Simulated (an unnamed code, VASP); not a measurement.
## Two plane-wave programs on TiAl

```
Ti Al
1.0
     3.09808    0.00000    0.00000
    -1.54904    2.68302    0.00000
     0.00000    0.00000    5.00458
Ti Al
1 1
Direct
  0.00000 0.00000 0.00000
  0.33333 0.66667 0.50000
```

Change from the starting cell: strain +0.080 along x and y, +0.080 along z, atoms carried along.

Alike in both runs: task single point; functional r2SCAN; k mesh 24 × 24 × 14; occupations gaussian, width 0.15 eV; no spin polarisation.

|  | VASP | unnamed code |
| --- | --- | --- |
| version | VASP 6.6.1 | unnamed code |
| potentials or method | VASP PAW PBE potentials, release 64 (Ti_sv, Al) | scalar-relativistic, plane waves, PAW |
| plane-wave cutoff (eV) | 520 | 500 |
| valence electrons in the cell | 15 | 15 |

VASP gave:

* gap on the k mesh at the Fermi level (eV): none
* pressure (GPa): -16.7
* traceless stress, the component that is largest in VASP (GPa): -1.65

Question: Estimate the unnamed code's values.

Answer: gap on the k mesh at the Fermi level (eV): none; pressure (GPa): -16.7; traceless stress, the component that is largest in VASP (GPa): -1.63.

VASP's potentials were made for PBE, not for r2SCAN. A gap of «none» marks a metal or a gap that the smearing closes. The functional is the same, so the differences come from potentials, cutoffs and numerics.

How long it took:

- unnamed code: 20 s of wall time on 2 threads of an Intel Xeon Platinum 8259CL (Skylake/Cascade Lake), started by `dft run input.yaml --threads 2 --pin off --max-ram 5120MiB --backend cpu --events-out ev --progress --plain --runs-dir out`.

Each time is that of a single run on a shared host, so it is rough. A run may also have computed things that aren't shown. The unnamed code was a development build. These times show the scale of the cost.
